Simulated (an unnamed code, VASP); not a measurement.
One calculation of InAs, two programs

```xyz
4
Lattice="4.1980 0.0000 0.0000 0.0000 5.9369 0.0000 0.0000 0.0000 4.3917" Properties=species:S:1:pos:R:3 pbc="T T T"
In    0.0000    0.0000    0.0000
In    2.0990    2.9684    2.1959
As    2.0990    1.4842    0.0000
As    0.0000    4.4526    2.1959
```

Alike in both runs: task single point; functional PBEsol; k mesh 4 × 4 × 4; occupations gaussian, width 0.1 eV; no spin polarisation.

|  | VASP | unnamed code |
| --- | --- | --- |
| version | VASP 6.6.1 | unnamed code |
| potentials or method | VASP PAW PBE potentials, release 64 (In_d, As), cutoff 500 eV | scalar-relativistic, plane waves, PAW |
| valence electrons in the cell | 36 | 56 |

|  | VASP | unnamed code | unnamed code less VASP |
| --- | --- | --- | --- |
| gap on the k mesh at the Fermi level (eV) | 0.05 | 0.05 | 0.000 |
| least direct gap on the mesh (eV) | 0.05 | 0.05 | 0.000 |
| pressure (GPa) | 2.3 | 2.2 | -0.10 |
| rms of the force components (eV/Å) | 0.233 | 0.231 | -0.0015 |

VASP's potentials were made for PBE, not for PBEsol, and the unnamed code warns of the same on its side. With one functional, cell and mesh, what is left measures potentials, basis and numerics. VASP's potentials hold 36 valence electrons a cell and the unnamed code's 56, so a difference there can come from the potentials and not from the codes. The unnamed code's warnings: structure snapped to symmetry.

Cost of the runs:

- unnamed code: 0.88 s of wall time on 8 threads of an Intel Xeon Platinum 8488C (Sapphire Rapids), started by `dft run input.yaml --threads 8 --pin off --max-ram 22528MiB --backend cpu --events-out ev --progress --plain --runs-dir out`.

Each time is that of a single run on a shared host, so it is rough. A run may also have computed things that aren't shown. The unnamed code was a development build. These times show the scale of the cost.
